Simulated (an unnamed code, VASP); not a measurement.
CaF2 in VASP and in the unnamed code

INCAR

```
  PREC = Accurate
  ENCUT = 600
  EDIFF = 1E-6
  ISMEAR = -4
  SIGMA = 0.1
  LREAL = False
  LASPH = True
  NELM = 120
  ALGO = Normal
  ISIF = 2
  LWAVE = False
  LCHARG = True
  GGA = PE
  LELF = True
  LVHAR = True
  NBANDS = 19
  GGA_COMPAT = False
```

KPOINTS

```
regular mesh
0
Gamma
  4 4 6
```

Contents of POSCAR:

```
CaF2
1.0
    3.7495730000      0.0000000000      0.0000000000
    0.0000000000      3.7495730000      0.0000000000
    0.0000000000      0.0000000000      3.0228940000
Ca F
1 2
Direct
    0.0000000000      0.0000000000      0.5000000000
    0.0000000000      0.5000000000      0.0000000000
    0.5000000000      0.0000000000      0.0000000000
```

Input for the unnamed code:

```yaml
crystal:
  lattice:
    - [3.749573, 0.0, 0.0]
    - [0.0, 3.749573, 0.0]
    - [0.0, 0.0, 3.022894]
  atoms:
    - { symbol: Ca, position: [0.0, 0.0, 0.5] }
    - { symbol: F, position: [0.0, 0.5, 0.0] }
    - { symbol: F, position: [0.5, 0.0, 0.0] }
basis:
  ecutwfc: 420
kpoints:
  mp_grid: { grid: [4, 4, 6] }
hamiltonian:
  xc: pbe
scf:
  occupations: { method: tetrahedron_uncorrected }
output:
  forces: true
  stress: true
  eigenvalues: true
```

Alike in both runs: task single point; functional PBE; k mesh 4 × 4 × 6; no spin polarisation.

|  | VASP | unnamed code |
| --- | --- | --- |
| version | VASP 6.6.1 | unnamed code |
| potentials or method | VASP PAW PBE potentials, release 64 (Ca_sv, F), cutoff 600 eV | scalar-relativistic, plane waves, PAW |
| occupations | tetrahedron | tetrahedron-uncorrected |
| valence electrons in the cell | 24 | 24 |

VASP gave:

| Property | Result |
| --- | --- |
| gap on the k mesh at the Fermi level (eV) | 5.15 |
| least direct gap on the mesh (eV) | 5.74 |
| pressure (GPa) | -0.1 |
| traceless stress, the component that is largest in VASP (GPa) | 0.03 |

Which values does the unnamed code return?

gap on the k mesh at the Fermi level (eV): 5.16; least direct gap on the mesh (eV): 5.75; pressure (GPa): -0.2; traceless stress, the component that is largest in VASP (GPa): -0.09.

The unnamed code's warnings: band table not solved further.

Run times:

- unnamed code: 2.3 s of wall time on 1 thread (processor not recorded), started by `dft run input.yaml --threads 1 --pin off --max-ram 1331MiB --backend cpu --events-out ev --progress --plain --runs-dir out`.

Each time is that of a single run on a host shared with other jobs, which can slow it. A run may also have computed things that aren't shown. The unnamed code was a development build.
